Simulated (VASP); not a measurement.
Write the native input for VASP 6.6.1 that does the following.

```yaml
Task: single point
Functional: PBEsol
Potentials_or_basis: VASP PAW PBE potentials, release 64 (Hf_pv)
Cutoff: 500 eV
k_mesh: 17 × 17 × 9
Occupations: fermi-dirac, width 0.08 eV
Spin: no spin polarisation
Dipole_correction: no
Further_INCAR_settings: ALGO = Normal; EDIFF = 1e-06; NBANDS = 17
```

The structure of Hf lies in POSCAR:

```
Hf
1.0
    2.6235289841      0.0000000000      0.0000000000
   -1.3117644920      2.2720427478      0.0000000000
    0.0000000000      0.0000000000      4.4813032059
Hf
2
Direct
    0.3333333333      0.6666666667      0.2500000000
    0.6666666667      0.3333333333      0.7500000000
```

These files were run (other wordings do the same):

INCAR

```
PREC     = Accurate       # precision mode
ENCUT    = 500            # plane-wave cutoff, eV
EDIFF    = 1E-6           # SCF threshold, eV
ISMEAR   = -1             # smearing method
SIGMA    = 0.08           # smearing width, eV
LREAL    = F              # projectors in reciprocal space
LASPH    = T              # aspherical terms in the spheres
NELM     = 120            # most SCF steps
ALGO     = Normal         # electronic algorithm
ISIF     = 2              # what is computed and relaxed
LWAVE    = F              # write WAVECAR
LCHARG   = F              # write CHGCAR
GGA      = PS             # functional
NBANDS   = 17             # bands
GGA_COMPAT= F
```

KPOINTS

```
Automatic mesh
0
Gamma
  17 17 9
```

Potentials or basis: VASP PAW PBE potentials, release 64 (Hf_pv).

The run is started by

```console
$ cat potpaw_PBE.64/Hf_pv/POTCAR > POTCAR
$ mpirun -np 1 vasp_std > vasp.out
```

It gave:

```json
{
  "Pressure": "118.6 GPa",
  "Band gap on the k mesh": "zero (bands 10 and 11 overlap by 2.16 eV)"
}
```

Caveat: the cell stands under pressure; the PAW data sets were made with another functional, which shifts forces and pressure a little; spin-orbit coupling is left out, which moves the levels of the heavy elements.

Wall time 75 s on 1 thread of Intel Xeon 8481C, on a shared host, peak memory 0.19 GiB.
